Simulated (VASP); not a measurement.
Write the native input for VASP 6.6.1 that does the following.

| Quantity | Value |
| --- | --- |
| Task | relaxation of cell and atoms |
| Functional | LDA |
| Potentials or basis | VASP PAW LDA potentials, release 64 (K_sv, Cl) |
| Cutoff | 500 eV |
| k mesh | 6 × 6 × 6 |
| Occupations | gaussian, width 0.02 eV |
| Spin | no spin polarisation |
| Dipole correction | no |
| Further INCAR settings | ALGO = Normal; EDIFF = 1e-07; IBRION = 2; EDIFFG = -0.002; NSW = 100; ISIF = 3 |

The structure of KCl lies in POSCAR:

```
KCl
1.0
    0.0000000000      3.1341000000      3.1341000000
    3.1341000000      0.0000000000      3.1341000000
    3.1341000000      3.1341000000      0.0000000000
K Cl
1 1
Direct
    0.0000000000      0.0000000000      0.0000000000
    0.5000000000      0.5000000000      0.5000000000
```

The input as run:

INCAR

```
SYSTEM = KCl
ALGO     = Normal         ! electronic algorithm
EDIFF    = 1E-7           ! SCF threshold, eV
EDIFFG   = -0.002         ! ionic threshold
ENCUT    = 500            ! plane-wave cutoff, eV
GGA_COMPAT= .False.      
IBRION   = 2              ! ionic algorithm
ISIF     = 3              ! what is computed and relaxed
ISMEAR   = 0              ! smearing method
LASPH    = .True.         ! aspherical terms in the spheres
LCHARG   = .False.        ! write CHGCAR
LREAL    = .False.        ! projectors in reciprocal space
LWAVE    = .False.        ! write WAVECAR
NELM     = 120            ! most SCF steps
NELMIN   = 4            
NSW      = 100            ! ionic steps
PREC     = Accurate       ! precision mode
SIGMA    = 0.02           ! smearing width, eV
```

KPOINTS

```
k-points
0
Gamma
  6 6 6
  0 0 0
```

Potentials or basis: VASP PAW LDA potentials, release 64 (K_sv, Cl).

Command:

```console
$ cat potpaw_LDA.64/K_sv/POTCAR potpaw_LDA.64/Cl/POTCAR > POTCAR
$ mpirun -np 1 vasp_std > vasp.out
```

Results of the run:

```json
{"Relaxed volume": "28.15 Å³/atom", "Relaxed cell": "a = 4.302 Å, b = 4.302 Å, c = 4.302 Å, α = 60.00°, β = 60.00°, γ = 60.00°", "Space group after relaxing (to 0.1 Å)": "Fm-3m (No. 225)", "Energy gained by relaxing": "15.8 meV/atom", "Ionic steps": "4", "Pressure after relaxing": "0.0 GPa", "Band gap on the k mesh": "5.10 eV"}
```

Run time: 24 s on 1 thread of AMD EPYC 7R13, on a shared host, peak memory 0.16 GiB.
